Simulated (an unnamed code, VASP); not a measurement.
# Zn: VASP beside the unnamed code

Contents of INCAR:

```
SYSTEM = Zn
PREC = Accurate
ENCUT = 500
EDIFF = 1E-7
ISMEAR = 0
SIGMA = 0.1
LREAL = .False.
LASPH = .True.
NELM = 120
ALGO = Normal
ISIF = 3
LWAVE = .False.
LCHARG = .False.
GGA = PE
IBRION = 2
NSW = 80
EDIFFG = -0.05
GGA_COMPAT = .False.
NELMIN = 4
```

The input KPOINTS:

```
Automatic mesh
0
Gamma
  10 10 10
  0 0 0
```

Contents of POSCAR:

```
Zn
1.0
   -1.3998524485      1.3998524485      1.3088012338
    1.3998524485     -1.3998524485      1.3088012338
    1.3998524485      1.3998524485     -1.3088012338
Zn
1
Direct
    0.0000000000      0.0000000000      0.0000000000
```

Input for the unnamed code:

```yaml
crystal:
  lattice:
    - [-1.3998524485, 1.3998524485, 1.3088012338]
    - [1.3998524485, -1.3998524485, 1.3088012338]
    - [1.3998524485, 1.3998524485, -1.3088012338]
  atoms:
    - { symbol: Zn, position: [0.0, 0.0, 0.0] }
basis:
  ecutwfc: 420
kpoints:
  mp_grid: { grid: [10, 10, 10] }
hamiltonian:
  xc: pbe
scf:
  occupations: { method: gaussian, width: 0.1 }
output:
  forces: true
  stress: true
  eigenvalues: true
relax:
  adjacent_minimum: "off"
  f_tol: 0.05
  max_steps: 60
  cell: { stress_tol: 0.5 }
```

Alike in both runs: task relaxation of cell and atoms; functional PBE; k mesh 10 × 10 × 10; occupations gaussian, width 0.1 eV; no spin polarisation.

```csv
,VASP,unnamed code
version,VASP 6.6.1,unnamed code
potentials or method,"VASP PAW PBE potentials, release 64 (Zn), cutoff 500 eV","scalar-relativistic, plane waves, PAW"
valence electrons in the cell,12,12
```

The unnamed code gave:

```
gap on the k mesh at the Fermi level, each at its own relaxed structure (eV) : none
relaxed volume (Å³/atom)                                                     : 15.43
relaxed cell length with the largest relative difference (Å)                 : 2.757
```

Q: Which values does VASP return?

A: gap on the k mesh at the Fermi level, each at its own relaxed structure (eV): none; relaxed volume (Å³/atom): 15.41; relaxed cell length with the largest relative difference (Å): 2.755.

A gap of «none» marks a metal or a gap that the smearing closes.

Noted on VASP's run: the volume moved by over 15 %.

Cost of the runs:

- unnamed code: 7.8 s of wall time on 1 thread of an Intel Xeon 6975P-C (Granite Rapids), started by `dft run input.yaml --threads 1 --pin off --max-ram 2560MiB --backend cpu --events-out ev --progress --plain --runs-dir out`.

Each time is that of a single run on a shared host, so it is rough. The unnamed code's time covers its whole relaxation, of 13 steps. The unnamed code was a development build. These times show the scale of the cost.
